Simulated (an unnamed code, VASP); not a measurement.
# Two plane-wave programs on Li2Se

```xyz
3
Lattice="0.0000 3.1715 3.1715 3.1715 0.0000 3.1715 3.1715 3.1715 0.0000" Properties=species:S:1:pos:R:3 pbc="T T T"
Li    1.5858    1.5858    1.5858
Li    4.7573    4.7573    4.7573
Se    0.0000    0.0000    0.0000
```

Alike in both runs: task single point; functional PBEsol; k mesh 6 × 6 × 6; occupations gaussian, width 0.02 eV; no spin polarisation.

|  | VASP | unnamed code |
| --- | --- | --- |
| version | VASP 6.6.1 | unnamed code |
| potentials or method | VASP PAW PBE potentials, release 64 (Li_sv, Se) | scalar-relativistic, plane waves, PAW |
| plane-wave cutoff (eV) | 750 | 420 |
| valence electrons in the cell | 12 | 22 |

|  | VASP | unnamed code | unnamed code less VASP |
| --- | --- | --- | --- |
| gap on the k mesh at the Fermi level (eV) | 2.62 | 2.62 | -0.003 |
| least direct gap on the mesh (eV) | 2.62 | 2.62 | -0.003 |
| pressure (GPa) | -4.7 | -4.7 | +0.02 |

VASP's potentials were made for PBE, not for PBEsol. VASP's potentials hold 12 valence electrons a cell and the unnamed code's 22, so a difference there can come from the potentials and not from the codes.

Time and hardware:

|  | VASP | unnamed code |
| --- | --- | --- |
| wall time | not given | 0.87 s |
| run on | 1 core | 1 thread |
| processor | AMD EPYC 7R13 (Zen 3) | not recorded |
| launch command | `mpirun -np 1 vasp_std > vasp.out` | `dft run input.yaml --threads 1 --pin off --max-ram 1331MiB --backend cpu --events-out ev --progress --plain --runs-dir out` |

Each run was timed once on a shared host, so it is rough. A run may also have computed things that aren't shown. The unnamed code was a development build. These times show the scale of the cost.
